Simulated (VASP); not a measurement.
# Te (R-3m) in VASP: single point with PBE

Aim: the single point of Te with PBE.

Everything below comes from runs of VASP 6.6.1. Logs are shortened: lines on timing, memory, paths and dates and some standing lists are left out, and cuts for length are marked.

### Step 1. The cell of the first run

The typed cell holds 2 atoms: a = 3.335 Å, b = 3.335 Å, c = 3.335 Å, α = 59.98°, β = 59.98°, γ = 59.98°.

This isn't the form of Te at room conditions, which is trigonal, of chains.

### Step 2. Single point, PBE (13.11 Å³/atom)

POSCAR

```
Te
1.0
    1.6672267888     -0.9625738353      2.7237447532
    0.0000000000      1.9251476706      2.7237447532
   -1.6672267888     -0.9625738353      2.7237447532
Te
2
Direct
    0.2500000000      0.2500000000      0.2500000000
   -0.2500000000     -0.2500000000     -0.2500000000
```

INCAR.step1

```
SYSTEM = Te
ALGO = Normal
EDIFF = 1E-6
ENCUT = 520
GGA = PE
ISIF = 2
ISMEAR = -1
LASPH = .True.
LCHARG = .True.
LREAL = .False.
LWAVE = .False.
NBANDS = 13
NELM = 60
PREC = Accurate
SIGMA = 0.05
```

KPOINTS.step1

```
k-points
0
Gamma
  12 12 12
  0 0 0
```

INCAR.step2

```
SYSTEM = Te
ALGO = Normal
EDIFF = 1E-6
ENCUT = 520
GGA = PE
ICHARG = 11
ISIF = 2
ISMEAR = -5
LASPH = .True.
LCHARG = .False.
LORBIT = 11
LREAL = .False.
LWAVE = .False.
NBANDS = 13
NEDOS = 2001
NELM = 60
PREC = Accurate
SIGMA = 0.05
```

KPOINTS.step2

```
k-points
0
Gamma
  18 18 18
  0 0 0
```

Potentials or basis: VASP PAW PBE potentials, release 64 (Te).

Run with:

```bash
> cat potpaw_PBE.64/Te/POTCAR > POTCAR
> cp INCAR.step1 INCAR
> cp KPOINTS.step1 KPOINTS
> mpirun -np 1 vasp_std > vasp.out
> cp INCAR.step2 INCAR
> cp KPOINTS.step2 KPOINTS
> mpirun -np 1 vasp_std > vasp.out
```

OUTCAR:

```text
SYSTEM = Te
   EDIFF = 1E-6
   ENCUT = 520
   GGA = PE
   ICHARG = 11
   ISIF = 2
   ISMEAR = -5
   LASPH = .True.
   LORBIT = 11
   LREAL = .False.
   NELM = 60
   PREC = Accurate

 ion  position               nearest neighbor table
   1  0.250  0.250  0.250-   2 2.36   2 2.36   2 2.36   2 2.36   2 2.36   2 2.36
   2  0.750  0.750  0.750-   1 2.36   1 2.36   1 2.36   1 2.36   1 2.36   1 2.36

  LATTYP: Found a trigonal (rhomboedric) cell.
 ALAT       =     3.3354128731
 COS(alpha) =     0.5002875679

  Lattice vectors:

 A1 = (   1.6672267888,  -0.9625738353,   2.7237447532)
 A2 = (   0.0000000000,   1.9251476706,   2.7237447532)
 A3 = (  -1.6672267888,  -0.9625738353,   2.7237447532)

Analysis of symmetry for initial positions (statically):
=====================================================================
 Subroutine PRICEL returns following result:

  LATTYP: Found a trigonal (rhomboedric) cell.
 ALAT       =     2.3581539228
 COS(alpha) =     0.0002876506

  Lattice vectors:

 A1 = (   1.6672267888,   0.9625738353,   1.3618723766)
 A2 = (  -1.6672267888,   0.9625738353,   1.3618723766)
 A3 = (   0.0000000000,  -1.9251476706,   1.3618723766)

   2 primitive cells build up your supercell.

 Routine SETGRP: Setting up the symmetry group for a
 trigonal (rhombohedral) supercell.

 Subroutine GETGRP returns: Found 12 space group operations
 (whereof 12 operations were pure point group operations)
 out of a pool of 12 trial point group operations.

The static configuration has the point symmetry D_3d.

Analysis of symmetry for dynamics (positions and initial velocities):
=====================================================================
 Subroutine PRICEL returns following result:

  LATTYP: Found a trigonal (rhomboedric) cell.
 ALAT       =     2.3581539228
 COS(alpha) =     0.0002876506

  Lattice vectors:

 A1 = (   1.6672267888,   0.9625738353,   1.3618723766)
 A2 = (  -1.6672267888,   0.9625738353,   1.3618723766)
 A3 = (   0.0000000000,  -1.9251476706,   1.3618723766)

   2 primitive cells build up your supercell.

 Routine SETGRP: Setting up the symmetry group for a
 trigonal (rhombohedral) supercell.

 Subroutine GETGRP returns: Found 12 space group operations
 (whereof 12 operations were pure point group operations)
 out of a pool of 12 trial point group operations.

The dynamic configuration has the point symmetry D_3d.

 Subroutine INISYM returns: Found 12 space group operations
 (whereof 12 operations are pure point group operations),
 and found     2 'primitive' translations

----------------------------------------------------------------------------------------

                                     Primitive cell

  volume of cell :      13.1134

  direct lattice vectors                    reciprocal lattice vectors
     1.667226789  0.962573835  1.361872377     0.299899212  0.173146891  0.244761065
    -1.667226789  0.962573835  1.361872377    -0.299899212  0.173146891  0.244761065
     0.000000000 -1.925147671  1.361872377    -0.000000000 -0.346293781  0.244761065

  length of vectors
     2.358153923  2.358153923  2.358153923     0.424060564  0.424060564  0.424060564

  position of ions in fractional coordinates (direct lattice)
     0.500000000  0.500000000  0.500000000

  ion indices of the primitive-cell ions
   primitive index   ion index
                 1           1

----------------------------------------------------------------------------------------

 KPOINTS: k-points

Automatic generation of k-mesh.
 Grid dimensions read from file:
 generate k-points for:   18   18   18

 Generating k-lattice:

  Cartesian coordinates                     Fractional coordinates (reciprocal lattice)
     0.016661067 -0.009619272  0.006798918     0.055555556  0.000000000  0.000000000
     0.000000000  0.019238543  0.006798918     0.000000000  0.055555556  0.000000000
    -0.016661067 -0.009619272  0.006798918     0.000000000  0.000000000  0.055555556

  Length of vectors
     0.020404579  0.020404579  0.020404579

  Shift w.r.t. Gamma in fractional coordinates (k-lattice)
     0.000000000  0.000000000  0.000000000

 TETIRR: Found   2916 inequivalent tetrahedra from    34992

 Subroutine IBZKPT returns following result:
 ===========================================

 Found    580 irreducible k-points:

 Following reciprocal coordinates:
            Coordinates               Weight
  0.000000  0.000000  0.000000      1.000000
  0.055556  0.000000  0.000000      6.000000
  0.111111  0.000000  0.000000      6.000000
  0.166667  0.000000  0.000000      6.000000
  0.222222  0.000000  0.000000      6.000000
  0.277778  0.000000  0.000000      6.000000
[... 16 lines left out ...]
 -0.277778  0.055556 -0.000000     12.000000
 -0.222222  0.055556 -0.000000     12.000000
 [... further k-points ...]
   k-points           NKPTS =    580   k-points in BZ     NKDIM =    580   number of bands    NBANDS=     13
   number of dos      NEDOS =   2001   number of ions     NIONS =      2
   total plane-waves  NPLWV =  21952
   dimension x,y,z NGX =    28 NGY =   28 NGZ =   28
   dimension x,y,z NGXF=    56 NGYF=   56 NGZF=   56
   ions per type =               2
   NGX,Y,Z   is equivalent  to a cutoff of  13.96, 13.96, 13.96 a.u.
   NGXF,Y,Z  is equivalent  to a cutoff of  27.91, 27.91, 27.91 a.u.
 SYSTEM =  Te
   PREC   = accura    normal or accurate (medium, high low for compatibility)
   ISTART =      0    job   : 0-new  1-cont  2-samecut
   ICHARG =     11    charge: 1-file 2-atom 10-const
   ISPIN  =      1    spin polarized calculation?
   LNONCOLLINEAR =      F non collinear calculations
   LSORBIT =      F    spin-orbit coupling
   LASPH  =      T    aspherical Exc in radial PAW
   ENCUT  =  520.0 eV  38.22 Ry    6.18 a.u.   6.20  6.20  6.20*2*pi/ulx,y,z
   NELM   =     60;   NELMIN=  2; NELMDL=  0     # of ELM steps
   EDIFF  = 0.1E-05   stopping-criterion for ELM
   LREAL  =      F    real-space projection
   EDIFFG = 0.1E-04   stopping-criterion for IOM
   NSW    =      0    number of steps for IOM
   IBRION =     -1    ionic relax: 0-MD 1-quasi-New 2-CG
   NFREE  =      0    steps in history (QN), initial steepest desc. (CG)
   ISIF   =      2    stress and relaxation
   ISYM   =      2    0-nonsym 1-usesym 2-fastsym
   POTIM  = 0.5000    time-step for ionic-motion
   TEBEG  =    0.0;   TEEND  =   0.0 temperature during run
   PSTRESS=    0.0 pullay stress
   NELECT =      12.0000    total number of electrons
   NUPDOWN=      -1.0000    fix difference up-down
   EMIN   =  10.00;   EMAX   =-10.00  energy-range for DOS
   EFERMI =   0.00;   METHOD = LEGACY
   ISMEAR =    -5;   SIGMA  =   0.05  broadening in eV -4-tet -1-fermi 0-gaus
   EFERMI_NEDOS =   21; number of points for ismear=-14 and -15
   IALGO  =     38    algorithm
   IMIX   =      4    mixing-type and parameters
     AMIX     =   0.40;   BMIX     =  1.00
     AMIX_MAG =   1.60;   BMIX_MAG =  1.00
  volume/ion in A,a.u.               =      13.11        88.49
  Fermi-wavevector in a.u.,A,eV,Ry     =   1.261498  2.383885 21.651990  1.591376
  Thomas-Fermi vector in A             =   2.394954
   LORBIT       =     11    0 simple, 1 ext, 2 COOP (PROOUT), +10 PAW based schemes
   GGA     = PE    functional components
   LHFCALC =     F    Hartree Fock is set to
   AEXX    =    0.0000 exact exchange contribution
   IVDW    =     0    specifies the selected vdW correction
   LEPSILON=     F    determine dielectric tensor
   LRPA    =     F    only Hartree local field effects (RPA)
 non-spin polarized calculation
 Fermi weights with tetrahedron method with Bloechl corrections
  energy-cutoff  :      520.00
  volume of cell :       26.23
 maximum number of plane-waves:       725
 NGX is ok and might be reduce to    28

 number of electron      12.0000000 magnetization

 Free energy of the ion-electron system (eV)
  ---------------------------------------------------
  ext. energy  EPLUGINS =         0.00000000
  ---------------------------------------------------
  free energy    TOTEN  =        11.76870212 eV

  energy without entropy =       11.76870212  energy(sigma->0) =       11.76870212

 E-fermi :  23.8555     XC(G=0): -13.7491

 val. band max:       24.0905907369   @ k =   0.3889   0.1667   0.0000
 cond. band min:      23.6058153428   @ k =   0.2222   0.0556   0.0556
 fundamental gap:     -0.4847753942
 Fermi energy:        23.8554741812

 k-point     1 :       0.0000    0.0000    0.0000
  band No.  band energies     occupation
      1      -0.7825      2.00000
      2      17.3840      2.00000
      3      17.3949      2.00000
      4      17.3949      2.00000
      5      23.4889      2.63230
      6      25.3941      0.00000
      7      25.4041      0.00000
      8      25.4041      0.00000
      9      25.6804      0.00000
     10      26.2702      0.00000
     11      26.2702      0.00000
     12      26.2702      0.00000
     13      30.0724      0.00000

 k-point     2 :       0.0556    0.0000    0.0000
  band No.  band energies     occupation
      1      -0.7146      2.00000
      2      16.8131      2.00000
      3      17.3906      2.00000
      4      17.4001      2.00000
      5      23.8004      0.93919
      6      24.7881      0.00000
      7      25.5055      0.00000
      8      25.5145      0.00000
      9      25.8811      0.00000
     10      25.8814      0.00000
     11      26.1065      0.00000
     12      26.7614      0.00000
     13      30.5136      0.00000
[... 321 lines left out ...]
 k-point    23 :      -0.2778    0.0556   -0.0000
  band No.  band energies     occupation
      1       1.2105      2.00000
      2       9.9698      2.00000
      3      16.4874      2.00000
      4      18.7647      2.00000
      5      20.7644      2.00000
      6      21.9373      2.00000
      7      22.7990      2.00000
      8      24.7072     -0.08233
      9      27.6431      0.00000
     10      28.0263      0.00000
     11      30.6596      0.00000
     12      35.2082      0.00000
     13      35.6346      0.00000

 k-point    24 :      -0.2222    0.0556   -0.0000
  band No.  band energies     occupation
      1       0.5539      2.00000
      2      11.6092      2.00000
      3      16.4251      2.00000
      4      18.4667      2.00000
      5      21.7272      2.00000
      6      22.7424      2.00000
      7      23.0260      2.15040
      8      25.3281      0.00000
      9      26.7972      0.00000
     10      26.9037      0.00000
     11      29.4041      0.00000
     12      33.2810      0.00000
     13      33.7245      0.00000

 [... further k-points ...]
[... 5 lines left out ...]
  --------------------------------------------------------------------------------------
  -------------------------------------------------------------------------------------
  Total       53.4982301     53.4982301     53.5260722      0.0000000     -0.0000000      0.0000000
  in kB     3268.1622377   3268.1622376   3269.8630837      0.0000000     -0.0000000      0.0000000
  external PRESSURE =    3268.7291863 kB  Pullay stress =       0.0000000 kB

 VOLUME and BASIS-vectors are now :
 -----------------------------------------------------------------------------
  energy-cutoff  :      520.00
  volume of cell :       26.23
      direct lattice vectors                 reciprocal lattice vectors
     1.667226789 -0.962573835  2.723744753     0.299899212 -0.173146891  0.122380533
     0.000000000  1.925147671  2.723744753     0.000000000  0.346293781  0.122380533
    -1.667226789 -0.962573835  2.723744753    -0.299899212 -0.173146891  0.122380533

 POSITION                                       TOTAL-FORCE (eV/Angst)
 -----------------------------------------------------------------------------------
      0.00000      0.00000      2.04281        -0.000000      0.000000      0.000000
      0.00000      0.00000      6.12843         0.000000     -0.000000     -0.000000
 -----------------------------------------------------------------------------------
    total drift:                               -0.000000     -0.000000     -0.000000

  FREE ENERGIE OF THE ION-ELECTRON SYSTEM (eV)
  ---------------------------------------------------
  free  energy   TOTEN  =        11.7687021221 eV

  energy  without entropy=       11.7687021221  energy(sigma->0) =       11.76870212

 total charge

# of ion       s       p       d       tot
------------------------------------------
    1        1.462   2.409   0.569   4.439
    2        1.462   2.409   0.569   4.439
--------------------------------------------------
tot          2.924   4.818   1.137   8.878
```

Run time: 79 s. Hardware: 1 thread of Intel Xeon 6975P-C (Granite Rapids), shared host; peak memory 0.28 GiB.

Results:

| Quantity | Value |
| --- | --- |
| Valence electrons inside the program's atomic spheres | Te 4.44 |

Caveat: spin-orbit coupling is left out, which moves the levels of the heavy elements.
